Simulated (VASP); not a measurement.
Here is a VASP 6.6.1 calculation.

The input INCAR:

```
PREC     = Accurate       # precision mode
ENCUT    = 520            # plane-wave cutoff, eV
EDIFF    = 1E-6           # SCF threshold, eV
ISMEAR   = -1             # smearing method
SIGMA    = 0.05           # smearing width, eV
LREAL    = False          # projectors in reciprocal space
LASPH    = True           # aspherical terms in the spheres
NELM     = 150            # most SCF steps
ALGO     = Normal         # electronic algorithm
ISIF     = 2              # what is computed and relaxed
LWAVE    = False          # write WAVECAR
LCHARG   = True           # write CHGCAR
ISPIN    = 2              # spin polarisation
MAGMOM   = 2 2            # initial moments
LORBIT   = 11             # projections on sites
LMAXMIX  = 4              # l up to which the mixer works
GGA      = PS             # functional
LELF     = True           # ELF
LVHAR    = True         
NBANDS   = 20             # bands
```

File KPOINTS:

```
regular mesh
0
Gamma
  19 19 10
```

File POSCAR:

```
Co
1.0
    2.5190008694      0.0000000000      0.0000000000
   -1.2595004347      2.1815187451      0.0000000000
    0.0000000000      0.0000000000      4.1319100000
Co
2
Direct
    0.3333333333      0.6666666667      0.2500000000
    0.6666666667      0.3333333333      0.7500000000
```

Potentials or basis: VASP PAW PBE potentials, release 64 (Co).

Run with:

```bash
$ cat potpaw_PBE.64/Co/POTCAR > POTCAR
$ mpirun -np 1 vasp_std > vasp.out
```

Question: Estimate the site moments.

Answer: Co +1.67 μB.

Question: Estimate the net moment.

Answer: 3.29 μB per cell.

Question: What does it give for the pressure?

Answer: -18.1 GPa.

Stress tensor (GPa, compression positive):
```
-16.87   0.00   0.00
  0.00 -16.87   0.00
  0.00   0.00 -20.56
```

Caveat: the cell differs from its parent crystal (zz strain of +1 %); the cell stands under tension; the PAW data sets were made with another functional, which shifts forces and pressure a little.

The PBEsol single point behind this (2 atoms in its input) took 4.6 min on one MPI rank of AMD EPYC (Zen 3). The host was shared with other jobs.
